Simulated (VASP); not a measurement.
# MoS2 (P-3m1) in VASP: further runs

The runs below take MoS2 through single point, with PBEsol.

Program: VASP 6.6.1. These are calculated values, not measurements. Logs are shortened: lines on timing, memory, paths and dates and some standing lists are left out, and cuts for length are marked.

## Step 1: The cell of the first run

Symmetry: P-3m1, No. 164, trigonal system. Conventional cell: a = 3.195 Å, b = 3.195 Å, c = 6.249 Å, α = 90.00°, β = 90.00°, γ = 120.00°. Mo (site symmetry -3m) has 6 S at 2.40 Å and 6 Mo at 3.19 Å within 3.2 Å. S (site symmetry 3m) has 3 Mo at 2.40 Å and 6 S at 3.19 Å within 3.2 Å.

## Step 2: Single point, PBEsol

INCAR reads:

```
PREC = Accurate ; ENCUT = 500
EDIFF = 1E-6 ; ISMEAR = 1
SIGMA = 0.1 ; LREAL = F
LASPH = T ; NELM = 120
ALGO = Normal ; ISIF = 2
LWAVE = F ; LCHARG = T
GGA = PS ; LELF = T
LVHAR = T ; NBANDS = 20
GGA_COMPAT = F
```

KPOINTS reads:

```
Automatic mesh
0
Gamma
  10 10 5
```

POSCAR reads:

```
MoS2
1.0
    3.1948621144      0.0000000000      0.0000000000
   -1.5974305622      2.7668310797      0.0000000000
    0.0000000000      0.0000000000      6.2487062868
Mo S
1 2
Direct
    0.0000000000      0.0000000000      0.5000000000
    0.3333333333      0.6666666667      0.2553190000
    0.6666666667      0.3333333333      0.7446810000
```

Potentials or basis: VASP PAW PBE potentials, release 64 (Mo_sv, S).

The run is started by

```bash
> cat potpaw_PBE.64/Mo_sv/POTCAR potpaw_PBE.64/S/POTCAR > POTCAR
> mpirun -np 1 vasp_std > vasp.out
```

OUTCAR:

```text
PREC = Accurate
   ENCUT = 500
   EDIFF = 1E-6
   ISMEAR = 1
   LREAL = F
   LASPH = T
   NELM = 120
   ISIF = 2
   GGA = PS

 ion  position               nearest neighbor table
   1  0.000  0.000  0.500-   2 2.40   3 2.40   3 2.40   2 2.40   3 2.40   2 2.40
   2  0.333  0.667  0.255-   1 2.40   1 2.40   1 2.40
   3  0.667  0.333  0.745-   1 2.40   1 2.40   1 2.40

  LATTYP: Found a hexagonal cell.
 ALAT       =     3.1948621144
 C/A-ratio  =     1.9558610241

  Lattice vectors:

 A1 = (   3.1948621144,   0.0000000000,   0.0000000000)
 A2 = (  -1.5974305622,   2.7668310797,   0.0000000000)
 A3 = (   0.0000000000,   0.0000000000,   6.2487062868)

Analysis of symmetry for initial positions (statically):
=====================================================================
 Subroutine PRICEL returns:
 Original cell was already a primitive cell.

 Routine SETGRP: Setting up the symmetry group for a
 hexagonal supercell.

 Subroutine GETGRP returns: Found 12 space group operations
 (whereof 12 operations were pure point group operations)
 out of a pool of 24 trial point group operations.

The static configuration has the point symmetry D_3d.

Analysis of symmetry for dynamics (positions and initial velocities):
=====================================================================
 Subroutine PRICEL returns:
 Original cell was already a primitive cell.

 Routine SETGRP: Setting up the symmetry group for a
 hexagonal supercell.

 Subroutine GETGRP returns: Found 12 space group operations
 (whereof 12 operations were pure point group operations)
 out of a pool of 24 trial point group operations.

The dynamic configuration has the point symmetry D_3d.

 Subroutine INISYM returns: Found 12 space group operations
 (whereof 12 operations are pure point group operations),
 and found     1 'primitive' translations

----------------------------------------------------------------------------------------

                                     Primitive cell

  volume of cell :      55.2363

  direct lattice vectors                    reciprocal lattice vectors
     3.194862114  0.000000000  0.000000000     0.313002554  0.180712096  0.000000000
    -1.597430562  2.766831080  0.000000000     0.000000000  0.361424305  0.000000000
     0.000000000  0.000000000  6.248706287     0.000000000  0.000000000  0.160033126

  length of vectors
     3.194862114  3.194861284  6.248706287     0.361424211  0.361424305  0.160033126

  position of ions in fractional coordinates (direct lattice)
     0.000000000  0.000000000  0.500000000
     0.333333333  0.666666667  0.255319000
     0.666666667  0.333333333  0.744681000

  ion indices of the primitive-cell ions
   primitive index   ion index
                 1           1
                 2           2
                 3           3

----------------------------------------------------------------------------------------

 KPOINTS: Automatic mesh

Automatic generation of k-mesh.
 Grid dimensions read from file:
 generate k-points for:   10   10    5

 Generating k-lattice:

  Cartesian coordinates                     Fractional coordinates (reciprocal lattice)
     0.031300255  0.018071210  0.000000000     0.100000000  0.000000000  0.000000000
     0.000000000  0.036142430  0.000000000     0.000000000  0.100000000  0.000000000
     0.000000000  0.000000000  0.032006625     0.000000000  0.000000000  0.200000000

  Length of vectors
     0.036142421  0.036142430  0.032006625

  Shift w.r.t. Gamma in fractional coordinates (k-lattice)
     0.000000000  0.000000000  0.000000000

 Subroutine IBZKPT returns following result:
 ===========================================

 Found     58 irreducible k-points:

 Following reciprocal coordinates:
            Coordinates               Weight
  0.000000  0.000000  0.000000      1.000000
  0.100000 -0.000000  0.000000      6.000000
  0.200000 -0.000000  0.000000      6.000000
  0.300000 -0.000000  0.000000      6.000000
  0.400000 -0.000000  0.000000      6.000000
  0.500000 -0.000000  0.000000      3.000000
[... 16 lines left out ...]
  0.000000  0.400000  0.200000      6.000000
  0.500000 -0.000000  0.200000      6.000000
 [... further k-points ...]
   k-points           NKPTS =     58   k-points in BZ     NKDIM =     58   number of bands    NBANDS=     20
   number of dos      NEDOS =    301   number of ions     NIONS =      3
   total plane-waves  NPLWV =  27648
   dimension x,y,z NGX =    24 NGY =   24 NGZ =   48
   dimension x,y,z NGXF=    48 NGYF=   48 NGZF=   96
   ions per type =               1   2
   NGX,Y,Z   is equivalent  to a cutoff of  12.49, 12.49, 12.77 a.u.
   NGXF,Y,Z  is equivalent  to a cutoff of  24.98, 24.98, 25.54 a.u.
 SYSTEM =  unknown system
   PREC   = accura    normal or accurate (medium, high low for compatibility)
   ISTART =      0    job   : 0-new  1-cont  2-samecut
   ICHARG =      2    charge: 1-file 2-atom 10-const
   ISPIN  =      1    spin polarized calculation?
   LNONCOLLINEAR =      F non collinear calculations
   LSORBIT =      F    spin-orbit coupling
   LASPH  =      T    aspherical Exc in radial PAW
   ENCUT  =  500.0 eV  36.75 Ry    6.06 a.u.   5.82  5.82 11.39*2*pi/ulx,y,z
   NELM   =    120;   NELMIN=  2; NELMDL= -5     # of ELM steps
   EDIFF  = 0.1E-05   stopping-criterion for ELM
   LREAL  =      F    real-space projection
   EDIFFG = 0.1E-04   stopping-criterion for IOM
   NSW    =      0    number of steps for IOM
   IBRION =     -1    ionic relax: 0-MD 1-quasi-New 2-CG
   NFREE  =      0    steps in history (QN), initial steepest desc. (CG)
   ISIF   =      2    stress and relaxation
   ISYM   =      2    0-nonsym 1-usesym 2-fastsym
   POTIM  = 0.5000    time-step for ionic-motion
   TEBEG  =    0.0;   TEEND  =   0.0 temperature during run
   PSTRESS=    0.0 pullay stress
   NELECT =      26.0000    total number of electrons
   NUPDOWN=      -1.0000    fix difference up-down
   EMIN   =  10.00;   EMAX   =-10.00  energy-range for DOS
   EFERMI =   0.00;   METHOD = LEGACY
   ISMEAR =     1;   SIGMA  =   0.10  broadening in eV -4-tet -1-fermi 0-gaus
   EFERMI_NEDOS =   21; number of points for ismear=-14 and -15
   IALGO  =     38    algorithm
   IMIX   =      4    mixing-type and parameters
     AMIX     =   0.40;   BMIX     =  1.00
     AMIX_MAG =   1.60;   BMIX_MAG =  1.00
  volume/ion in A,a.u.               =      18.41       124.25
  Fermi-wavevector in a.u.,A,eV,Ry     =   1.273477  2.406522 22.065150  1.621743
  Thomas-Fermi vector in A             =   2.406298
   LORBIT       =      0    0 simple, 1 ext, 2 COOP (PROOUT), +10 PAW based schemes
   GGA     = PS    functional components
   LHFCALC =     F    Hartree Fock is set to
   AEXX    =    0.0000 exact exchange contribution
   IVDW    =     0    specifies the selected vdW correction
   LEPSILON=     F    determine dielectric tensor
   LRPA    =     F    only Hartree local field effects (RPA)
 non-spin polarized calculation
 Methfessel and Paxton  Order N= 1 SIGMA  =   0.10
  energy-cutoff  :      500.00
  volume of cell :       55.24
 maximum number of plane-waves:      1416
   NGX = 11   NGY = 11   NGZ = 23

 number of electron      25.9999999 magnetization

 Free energy of the ion-electron system (eV)
  ---------------------------------------------------
  ext. energy  EPLUGINS =         0.00000000
  ---------------------------------------------------
  free energy    TOTEN  =       -22.58472167 eV

  energy without entropy =      -22.58627195  energy(sigma->0) =      -22.58523843

 E-fermi :   7.3286     XC(G=0): -10.7733

 val. band max:        7.2387222263   @ k =   0.2000   0.2000   0.4000
 cond. band min:       7.3627147863   @ k =   0.1000  -0.0000   0.2000
 fundamental gap:      0.1239925599
 Fermi energy:         7.3285750890

 k-point     1 :       0.0000    0.0000    0.0000
  band No.  band energies     occupation
      1     -54.4580      2.00000
      2     -28.5505      2.00000
      3     -28.4893      2.00000
      4     -28.4893      2.00000
      5      -7.8034      2.00000
      6      -6.2464      2.00000
[... 12 lines left out ...]
     19      13.5576      0.00000
     20      16.7820      0.00000

 k-point     2 :       0.1000   -0.0000    0.0000
  band No.  band energies     occupation
      1     -54.4545      2.00000
      2     -28.5434      2.00000
      3     -28.5254      2.00000
      4     -28.4975      2.00000
      5      -7.6443      2.00000
      6      -6.2157      2.00000
[... 12 lines left out ...]
     19      14.0706      0.00000
     20      16.3421      0.00000

 k-point     3 :       0.2000   -0.0000    0.0000
  band No.  band energies     occupation
      1     -54.4453      2.00000
      2     -28.6192      2.00000
      3     -28.5244      2.00000
      4     -28.5189      2.00000
      5      -7.2015      2.00000
      6      -6.1304      2.00000
[... 12 lines left out ...]
     19      15.0113      0.00000
     20      16.0658      0.00000

 k-point     4 :       0.3000   -0.0000    0.0000
  band No.  band energies     occupation
      1     -54.4340      2.00000
      2     -28.7332      2.00000
      3     -28.5454      2.00000
      4     -28.5010      2.00000
      5      -6.6055      2.00000
      6      -5.9842      2.00000
[... 12 lines left out ...]
     19      14.4976      0.00000
     20      15.1888      0.00000

 k-point     5 :       0.4000   -0.0000    0.0000
  band No.  band energies     occupation
      1     -54.4247      2.00000
      2     -28.8239      2.00000
      3     -28.5666      2.00000
      4     -28.4820      2.00000
      5      -6.2131      2.00000
      6      -5.6491      2.00000
[... 12 lines left out ...]
     19      14.0351      0.00000
     20      15.1299      0.00000
[... 353 lines left out ...]
      6      -6.0900      2.00000
[... 12 lines left out ...]
     19      14.9907      0.00000
     20      15.0629      0.00000

 k-point    22 :       0.4000   -0.0000    0.2000
  band No.  band energies     occupation
      1     -54.4247      2.00000
      2     -28.8239      2.00000
      3     -28.5666      2.00000
      4     -28.4820      2.00000
      5      -6.2699      2.00000
      6      -5.5686      2.00000
[... 12 lines left out ...]
     19      13.5521      0.00000
     20      16.0444      0.00000

 k-point    23 :       0.0000    0.4000    0.2000
  band No.  band energies     occupation
      1     -54.4247      2.00000
      2     -28.8239      2.00000
      3     -28.5666      2.00000
      4     -28.4820      2.00000
      5      -6.1775      2.00000
      6      -5.6949      2.00000
[... 12 lines left out ...]
     19      13.8677      0.00000
     20      14.9032      0.00000

 k-point    24 :       0.5000   -0.0000    0.2000
  band No.  band energies     occupation
      1     -54.4212      2.00000
      2     -28.8582      2.00000
      3     -28.5747      2.00000
      4     -28.4747      2.00000
      5      -6.1588      2.00000
      6      -5.3612      2.00000
[... 12 lines left out ...]
     19      13.7096      0.00000
     20      14.9443      0.00000

 [... further k-points ...]

------------------------ aborting loop because EDIFF is reached ----------------------------------------

  FORCE on cell =-STRESS in cart. coord.  units (eV):
  Direction    XX          YY          ZZ          XY          YZ          ZX
  --------------------------------------------------------------------------------------
  -------------------------------------------------------------------------------------
  Total       -0.2903700     -0.2903699      1.3548764     -0.0000001      0.0000000     -0.0000000
  in kB       -8.4224306     -8.4224265     39.2993505     -0.0000015      0.0000000     -0.0000000
  external PRESSURE =       7.4848311 kB  Pullay stress =       0.0000000 kB

 VOLUME and BASIS-vectors are now :
 -----------------------------------------------------------------------------
  energy-cutoff  :      500.00
  volume of cell :       55.24
      direct lattice vectors                 reciprocal lattice vectors
     3.194862114  0.000000000  0.000000000     0.313002554  0.180712096  0.000000000
    -1.597430562  2.766831080  0.000000000     0.000000000  0.361424305  0.000000000
     0.000000000  0.000000000  6.248706287     0.000000000  0.000000000  0.160033126

 POSITION                                       TOTAL-FORCE (eV/Angst)
 -----------------------------------------------------------------------------------
      0.00000      0.00000      3.12435        -0.000000      0.000000      0.000000
      0.00000      1.84455      1.59541         0.000000      0.000000     -0.526124
      1.59743      0.92228      4.65329        -0.000000     -0.000000      0.526124
 -----------------------------------------------------------------------------------
    total drift:                                0.000000      0.000000      0.000000

  FREE ENERGIE OF THE ION-ELECTRON SYSTEM (eV)
  ---------------------------------------------------
  free  energy   TOTEN  =       -22.5847216691 eV

  energy  without entropy=      -22.5862719546  energy(sigma->0) =      -22.58523843
```

It took 30 s on 1 thread of Intel Xeon 8481C, shared host; peak memory 0.2 GiB.

What came out:

```
Free energy            : -22.5847 eV
Pressure               : 0.7 GPa
Largest force          : 0.526 eV/Å
Band gap on the k mesh : zero (bands 13 and 14 overlap by 0.76 eV)
```

Forces in eV/Å, atoms in the order of the input:
```
Mo   0.000  0.000  0.000
S    0.000  0.000 -0.526
S    0.000  0.000  0.526
```

Stress tensor (GPa, compression positive):
```
-0.84  0.00  0.00
 0.00 -0.84  0.00
 0.00  0.00  3.93
```

Levels at points of the mesh, in eV from the Fermi level:
| k point | band 9 | band 10 | band 11 | band 12 | band 13 | band 14 | band 15 | band 16 | band 17 | band 18 |
| --- | --- | --- | --- | --- | --- | --- | --- | --- | --- | --- |
| (0.00, 0.00, 0.00) | -4.28 | -1.97 | -1.27 | -1.12 | -1.12 | -0.38 | -0.38 | 3.23 | 3.23 | 5.90 |
| (0.50, 0.00, 0.00) | -5.02 | -4.34 | -3.38 | -1.90 | -1.89 | 0.89 | 1.68 | 3.69 | 3.76 | 5.43 |

Caveat: the PAW data sets were made with another functional, which shifts forces and pressure a little; this functional lacks dispersion, which binds layers or chains, so the pressure and a relaxed spacing across them are unreliable.

## Step 3: Single point, PBEsol

This run uses another cell than the first one, of 19.55 Å³/atom.

INCAR reads:

```
SYSTEM = MoS2
PREC     = Accurate       ! precision mode
ENCUT    = 500            ! plane-wave cutoff, eV
EDIFF    = 1E-6           ! SCF threshold, eV
ISMEAR   = 1              ! smearing method
SIGMA    = 0.1            ! smearing width, eV
LREAL    = .False.        ! projectors in reciprocal space
LASPH    = .True.         ! aspherical terms in the spheres
NELM     = 120            ! most SCF steps
ALGO     = Normal         ! electronic algorithm
ISIF     = 2              ! what is computed and relaxed
LWAVE    = .False.        ! write WAVECAR
LCHARG   = .True.         ! write CHGCAR
GGA      = PS             ! functional
LELF     = .True.         ! ELF
LVHAR    = .True.       
NBANDS   = 20             ! bands
GGA_COMPAT= .False.
```

KPOINTS reads:

```
regular mesh
0
Gamma
  10 10 5
  0 0 0
```

POSCAR reads:

```
MoS2
1.0
    3.2594221773      0.0000000000      0.0000000000
   -1.6297105837      2.8227417207      0.0000000000
    0.0000000000      0.0000000000      6.3749767976
Mo S
1 2
Direct
    0.0000000000      0.0000000000      0.5000000000
    0.3333333333      0.6666666667      0.2553190000
    0.6666666667      0.3333333333      0.7446810000
```

Potentials or basis: VASP PAW PBE potentials, release 64 (Mo_sv, S).

The run is started by

```bash
> cat potpaw_PBE.64/Mo_sv/POTCAR potpaw_PBE.64/S/POTCAR > POTCAR
> mpirun -np 1 vasp_std > vasp.out
```

It took 46 s on 1 thread of Intel Xeon 8481C, shared host; peak memory 0.21 GiB.

The run converged. Its results:

| Item | Value |
| --- | --- |
| Free energy | -22.5162 eV |
| Pressure | -6.9 GPa |
| Largest force | 0.426 eV/Å |
| Band gap on the k mesh | zero (bands 13 and 14 overlap by 0.77 eV) |

Forces in eV/Å, atoms in the order of the input:
```
Mo   0.000  0.000  0.000
S    0.000  0.000  0.426
S    0.000  0.000 -0.426
```

Stress tensor (GPa, compression positive):
```
-8.04  0.00  0.00
 0.00 -8.04  0.00
 0.00  0.00 -4.56
```

Levels at points of the mesh, in eV from the Fermi level:
| k point | band 11 | band 12 | band 13 | band 14 | band 15 | band 16 |
| --- | --- | --- | --- | --- | --- | --- |
| (0.00, 0.00, 0.00) | -1.10 | -1.00 | -1.00 | -0.40 | -0.40 | 3.00 |
| (0.50, 0.00, 0.00) | -3.21 | -1.82 | -1.77 | 0.80 | 1.55 | 3.42 |

Caveat: the cell stands under tension; the PAW data sets were made with another functional, which shifts forces and pressure a little; this functional lacks dispersion, which binds layers or chains, so the pressure and a relaxed spacing across them are unreliable.

(Part 1 of 2 ends here.)

The gap in the log of VASP goes by the Fermi energy; the results here count the filled bands.